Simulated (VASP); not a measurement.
# PbS (Fm-3m) in VASP: G0W0 quasiparticle levels with PBE

Aim: the G0W0 quasiparticle levels of PbS with PBE.

Everything below comes from runs of VASP 6.6.1. Logs are shortened: lines on timing, memory, paths and dates and some standing lists are left out, and cuts for length are marked.

**1. The cell of the first run**

It takes space group Fm-3m (No. 225, cubic). The conventional cell has a = 5.941 Å, b = 5.941 Å, c = 5.941 Å, α = 90.00°, β = 90.00°, γ = 90.00°. Within 3.9 Å of Pb (site symmetry m-3m) lie 6 S at 2.97 Å. S (site symmetry m-3m) has 6 Pb at 2.97 Å within 3.9 Å.

**2. G0W0 quasiparticle levels, PBE**

POSCAR

```
PbS
1.0
    0.0000000000      2.9705683269      2.9705683269
    2.9705683269      0.0000000000      2.9705683269
    2.9705683269      2.9705683269      0.0000000000
Pb S
1 1
Direct
    0.0000000000      0.0000000000      0.0000000000
    0.5000000000      0.5000000000      0.5000000000
```

INCAR.step1

```
PREC = Accurate ; ENCUT = 500
EDIFF = 1E-8 ; ISMEAR = 0
SIGMA = 0.01 ; LREAL = F
LASPH = T ; NELM = 80
ALGO = Normal ; LWAVE = T
LCHARG = F ; GGA = PE
```

INCAR.step2

```
PREC = Accurate ; ENCUT = 500
EDIFF = 1E-8 ; ISMEAR = 0
SIGMA = 0.01 ; LREAL = F
LASPH = T ; NELM = 1
ALGO = Exact ; LWAVE = T
LCHARG = F ; GGA = PE
NBANDS = 208 ; LOPTICS = T
ISTART = 1
```

INCAR.step3

```
PREC = Accurate ; ENCUT = 500
EDIFF = 1E-8 ; ISMEAR = 0
SIGMA = 0.01 ; LREAL = F
LASPH = T ; ALGO = EVGW0
LWAVE = F ; LCHARG = F
GGA = PE ; NELMGW = 1
NBANDS = 208 ; ENCUTGW = 140.0
NOMEGA = 96 ; PRECFOCK = Fast
ISTART = 1 ; NBANDSGW = 19
OMEGAMAX = 30
```

KPOINTS

```
Automatic mesh
0
Gamma
  4 4 4
```

Potentials or basis: VASP PAW PBE potentials, release 64 (Pb_d_GW, S_GW).

The run is started by

```sh
> cat potpaw_PBE.64/Pb_d_GW/POTCAR potpaw_PBE.64/S_GW/POTCAR > POTCAR
> cp INCAR.step1 INCAR
> mpirun -np 1 vasp_std > vasp.out
> cp INCAR.step2 INCAR
> mpirun -np 1 vasp_std > vasp.out
> cp INCAR.step3 INCAR
> mpirun -np 1 vasp_std > vasp.out
```

OUTCAR:

```text
PREC = Accurate
   ENCUT = 500
   EDIFF = 1E-8
   ISMEAR = 0
   LREAL = F
   LASPH = T
   GGA = PE
   NELMGW = 1
   ENCUTGW = 140.0
   PRECFOCK = Fast
   ISTART = 1

 ion  position               nearest neighbor table
   1  0.000  0.000  0.000-
   2  0.500  0.500  0.500-

  LATTYP: Found a face centered cubic cell.
 ALAT       =     5.9411366538

  Lattice vectors:

 A1 = (   0.0000000000,   2.9705683269,   2.9705683269)
 A2 = (   2.9705683269,   0.0000000000,   2.9705683269)
 A3 = (   2.9705683269,   2.9705683269,   0.0000000000)

Analysis of symmetry for initial positions (statically):
=====================================================================
 Subroutine PRICEL returns:
 Original cell was already a primitive cell.

 Routine SETGRP: Setting up the symmetry group for a
 face centered cubic supercell.

 Subroutine GETGRP returns: Found 48 space group operations
 (whereof 48 operations were pure point group operations)
 out of a pool of 48 trial point group operations.

The static configuration has the point symmetry O_h .

Analysis of symmetry for dynamics (positions and initial velocities):
=====================================================================
 Subroutine PRICEL returns:
 Original cell was already a primitive cell.

 Routine SETGRP: Setting up the symmetry group for a
 face centered cubic supercell.

 Subroutine GETGRP returns: Found 48 space group operations
 (whereof 48 operations were pure point group operations)
 out of a pool of 48 trial point group operations.

The dynamic configuration has the point symmetry O_h .

 Subroutine INISYM returns: Found 48 space group operations
 (whereof 48 operations are pure point group operations),
 and found     1 'primitive' translations

----------------------------------------------------------------------------------------

                                     Primitive cell

  volume of cell :      52.4262

  direct lattice vectors                    reciprocal lattice vectors
     0.000000000  2.970568327  2.970568327    -0.168317960  0.168317960  0.168317960
     2.970568327  0.000000000  2.970568327     0.168317960 -0.168317960  0.168317960
     2.970568327  2.970568327  0.000000000     0.168317960  0.168317960 -0.168317960

  length of vectors
     4.201018016  4.201018016  4.201018016     0.291535258  0.291535258  0.291535258

  position of ions in fractional coordinates (direct lattice)
     0.000000000  0.000000000  0.000000000
     0.500000000  0.500000000  0.500000000

  ion indices of the primitive-cell ions
   primitive index   ion index
                 1           1
                 2           2

----------------------------------------------------------------------------------------

 KPOINTS: Automatic mesh

Automatic generation of k-mesh.
 Grid dimensions read from file:
 generate k-points for:    4    4    4

 Generating k-lattice:

  Cartesian coordinates                     Fractional coordinates (reciprocal lattice)
    -0.042079490  0.042079490  0.042079490     0.250000000  0.000000000  0.000000000
     0.042079490 -0.042079490  0.042079490     0.000000000  0.250000000  0.000000000
     0.042079490  0.042079490 -0.042079490     0.000000000  0.000000000  0.250000000

  Length of vectors
     0.072883815  0.072883815  0.072883815

  Shift w.r.t. Gamma in fractional coordinates (k-lattice)
     0.000000000  0.000000000  0.000000000

 Subroutine IBZKPT returns following result:
 ===========================================

 Found      8 irreducible k-points:

 Following reciprocal coordinates:
            Coordinates               Weight
  0.000000  0.000000  0.000000      1.000000
  0.250000  0.000000  0.000000      8.000000
  0.500000  0.000000  0.000000      4.000000
  0.250000  0.250000  0.000000      6.000000
  0.500000  0.250000  0.000000     24.000000
 -0.250000  0.250000  0.000000     12.000000
  0.500000  0.500000  0.000000      3.000000
 -0.250000  0.500000  0.250000      6.000000
   k-points           NKPTS =      8   k-points in BZ     NKDIM =     64   number of bands    NBANDS=    208
   number of dos      NEDOS =    301   number of ions     NIONS =      2
   total plane-waves  NPLWV =  32768
   dimension x,y,z NGX =    32 NGY =   32 NGZ =   32
   dimension x,y,z NGXF=    64 NGYF=   64 NGZF=   64
   ions per type =               1   1
   NGX,Y,Z   is equivalent  to a cutoff of  12.66, 12.66, 12.66 a.u.
   NGXF,Y,Z  is equivalent  to a cutoff of  25.33, 25.33, 25.33 a.u.
 SYSTEM =  unknown system
   PREC   = accura    normal or accurate (medium, high low for compatibility)
   ISTART =      1    job   : 0-new  1-cont  2-samecut
   ICHARG =      0    charge: 1-file 2-atom 10-const
   ISPIN  =      1    spin polarized calculation?
   LNONCOLLINEAR =      F non collinear calculations
   LSORBIT =      F    spin-orbit coupling
   LASPH  =      T    aspherical Exc in radial PAW
   ENCUT  =  500.0 eV  36.75 Ry    6.06 a.u.   7.66  7.66  7.66*2*pi/ulx,y,z
   NELM   =     60;   NELMIN=  2; NELMDL=  0     # of ELM steps
   EDIFF  = 0.1E-07   stopping-criterion for ELM
   LREAL  =      F    real-space projection
   EDIFFG = 0.1E-06   stopping-criterion for IOM
   NSW    =      0    number of steps for IOM
   IBRION =     -1    ionic relax: 0-MD 1-quasi-New 2-CG
   NFREE  =      0    steps in history (QN), initial steepest desc. (CG)
   ISIF   =      0    stress and relaxation
   ISYM   =      3    0-nonsym 1-usesym 2-fastsym
   POTIM  = 0.5000    time-step for ionic-motion
   TEBEG  =    0.0;   TEEND  =   0.0 temperature during run
   PSTRESS=    0.0 pullay stress
   NELECT =      22.0000    total number of electrons
   NUPDOWN=      -1.0000    fix difference up-down
   EMIN   =  10.00;   EMAX   =-10.00  energy-range for DOS
   EFERMI =   0.00;   METHOD = LEGACY
   ISMEAR =     0;   SIGMA  =   0.01  broadening in eV -4-tet -1-fermi 0-gaus
   EFERMI_NEDOS =   21; number of points for ismear=-14 and -15
   IALGO  =     38    algorithm
   IMIX   =      4    mixing-type and parameters
     AMIX     =   0.40;   BMIX     =  1.00
     AMIX_MAG =   1.60;   BMIX_MAG =  1.00
  volume/ion in A,a.u.               =      26.21       176.89
  Fermi-wavevector in a.u.,A,eV,Ry     =   1.225649  2.316141 20.438888  1.502216
  Thomas-Fermi vector in A             =   2.360679
   LORBIT       =      0    0 simple, 1 ext, 2 COOP (PROOUT), +10 PAW based schemes
   GGA     = PE    functional components
   LHFCALC =     T    Hartree Fock is set to
   PRECFOCK=fast      Normal, Fast or Accurate (Low or Medium for compatibility)
   ENCUT4O =  -1.0   cutoff for four orbital integrals eV
   NKREDX  =     1    reduce k-point grid by
   NKREDY  =     1    reduce k-point grid by
   NKREDZ  =     1    reduce k-point grid by
   AEXX    =    1.0000 exact exchange contribution
   HFSCREEN=    0.0000 screening length (either q_TF or 0.3 A-1)
   HFSCREENC=   0.0000 screening length for correlation (either q_TF or 0.3 A-1)
   ENCUTFOCK=  -1.0 apply spherical cutoff to Coloumb kernel
   IVDW    =     0    specifies the selected vdW correction
   LEPSILON=     F    determine dielectric tensor
   LRPA    =     F    only Hartree local field effects (RPA)
   LRPAFORCE           =     F    calculate RPA forces
   ENCUTGW             = 140.0    cutoff for response function in eV
   ENCUTGWSOFT         = 112.0    soft cutoff for Coulomb kernel in GW response function in eV
   ENCUTLF             =  -1.0    cutoff for local field effects
   NELMGW              =     1    number of iterations in solving QP/BSE equation
   NELMHF              =     1    number of iterations in the inner HF iteration
   NKREDLFX            =     1    NKREDLFY  =   1   NKREDLFZ  =   1
 non-spin polarized calculation
 Gauss-broadening in eV      SIGMA  =   0.01
  energy-cutoff  :      500.00
  volume of cell :       52.43
 maximum number of plane-waves:      1363
 NGX is ok and might be reduce to    32
   NGX = 15   NGY = 15   NGZ = 15
 maximum number of plane-waves:       210
 NGX is ok and might be reduce to    18

 QP shifts <psi_nk| G(iteration)W_0 |psi_nk>: iteration 1
 for sc-GW calculations column KS-energies equals QP-energies in previous step
 and V_xc(KS)=  KS-energies - (<T + V_ion + V_H > + <T+V_H+V_ion>^1  + <V_x>^1)

 k-point   1 :       0.0000    0.0000    0.0000
  band No.  KS-energies  QP-energies   sigma(KS)   V_xc(KS)     V^pw_x(r,r')   Z            occupation Imag(sigma)

      1    -135.7149    -158.6931     -28.1085       5.4436     -36.1688       0.6848       2.0000       0.6667
      2     -13.0468     -20.2241     -20.1577      -9.8453     -25.2245       0.6960       2.0000       0.2589
      3     -13.0468     -20.2241     -20.1577      -9.8453     -25.2245       0.6960       2.0000       0.2589
      4     -13.0468     -20.2241     -20.1577      -9.8453     -25.2245       0.6960       2.0000       0.2589
      5     -13.0302     -20.2474     -20.2106      -9.8851     -25.3350       0.6990       2.0000       0.2834
      6     -13.0302     -20.2474     -20.2106      -9.8851     -25.3350       0.6990       2.0000       0.2834
[... 11 lines left out ...]
     18      12.3915      12.0408      -6.9536      -6.4999      -1.7517       0.7732       0.0000      -0.3038
     19      12.7900      12.5816     -10.3481     -10.0724      -5.1604       0.7560       0.0000      -0.3148

 k-point   2 :       0.2500    0.0000    0.0000
  band No.  KS-energies  QP-energies   sigma(KS)   V_xc(KS)     V^pw_x(r,r')   Z            occupation Imag(sigma)

      1    -135.7148    -158.7438     -28.1085       5.4447     -36.1688       0.6863       2.0000       0.6670
      2     -13.0497     -20.2317     -20.1720      -9.8709     -25.2863       0.6972       2.0000       0.2888
      3     -13.0497     -20.2317     -20.1720      -9.8709     -25.2863       0.6972       2.0000       0.2888
      4     -13.0447     -20.2293     -20.1552      -9.8446     -25.2235       0.6968       2.0000       0.2633
      5     -13.0198     -20.2418     -20.2082      -9.8664     -25.2942       0.6983       2.0000       0.2694
      6     -13.0198     -20.2418     -20.2082      -9.8664     -25.2942       0.6983       2.0000       0.2694
[... 11 lines left out ...]
     18      15.5861      15.2036      -8.7067      -8.2136      -2.9600       0.7759       0.0000      -0.5957
     19      15.7927      15.5633     -10.7994     -10.5048      -4.6928       0.7787       0.0000      -0.7613
[... 96 lines left out ...]
      1    -135.7148    -158.7625     -28.1084       5.4449     -36.1688       0.6869       2.0000       0.6671
      2     -13.1838     -19.8762     -19.7534      -9.9839     -25.1695       0.6850       2.0000       0.3795
      3     -13.0720     -20.2041     -20.1109      -9.8351     -25.1852       0.6941       2.0000       0.2618
      4     -13.0046     -20.2623     -20.2441      -9.8907     -25.3668       0.7010       2.0000       0.2853
      5     -12.9864     -20.2714     -20.2439      -9.8604     -25.3008       0.7016       2.0000       0.2579
      6     -12.9864     -20.2714     -20.2439      -9.8604     -25.3008       0.7016       2.0000       0.2579
[... 11 lines left out ...]
     18      15.8291      15.9362     -10.4908     -10.6343      -4.2153       0.7457       0.0000      -0.5901
     19      16.1433      15.7951      -9.8114      -9.3895      -4.0128       0.8253       0.0000      -0.7449

 k-point   8 :      -0.2500    0.5000    0.2500
  band No.  KS-energies  QP-energies   sigma(KS)   V_xc(KS)     V^pw_x(r,r')   Z            occupation Imag(sigma)

      1    -135.7148    -158.7523     -28.1084       5.4446     -36.1688       0.6866       2.0000       0.6672
      2     -13.1397     -19.9575     -19.8712      -9.9624     -25.2172       0.6881       2.0000       0.3561
      3     -13.0299     -20.2432     -20.1869      -9.8623     -25.2777       0.6987       2.0000       0.2762
      4     -13.0299     -20.2432     -20.1869      -9.8623     -25.2777       0.6987       2.0000       0.2762
      5     -13.0299     -20.2432     -20.1869      -9.8623     -25.2777       0.6987       2.0000       0.2762
      6     -12.9864     -20.2759     -20.2437      -9.8604     -25.3009       0.7020       2.0000       0.2585
[... 11 lines left out ...]
     18      15.8173      15.9511     -10.4623     -10.6417      -4.2018       0.7455       0.0000      -0.5815
     19      16.4621      16.4072     -11.2156     -11.1466      -5.0193       0.7963       0.0000      -0.7480
```

Run time: 9.8 min. Hardware: 1 thread of Intel Xeon 8259CL, shared host; peak memory 0.63 GiB.

What came out:

| Property | Result |
| --- | --- |
| Quasiparticle gap | 0.71 eV |
| Least direct quasiparticle gap | 0.71 eV |
| Band gap of the starting levels on the mesh | 0.38 eV |
| Least direct gap of the starting levels on the mesh | 0.38 eV |

Caveat: the k points lie up to 0.46 Å⁻¹ apart; bands, screening cutoff and mesh are small and nothing is extrapolated, so the quasiparticle values aren't converged; spin-orbit coupling is left out, which moves the levels of the heavy elements.
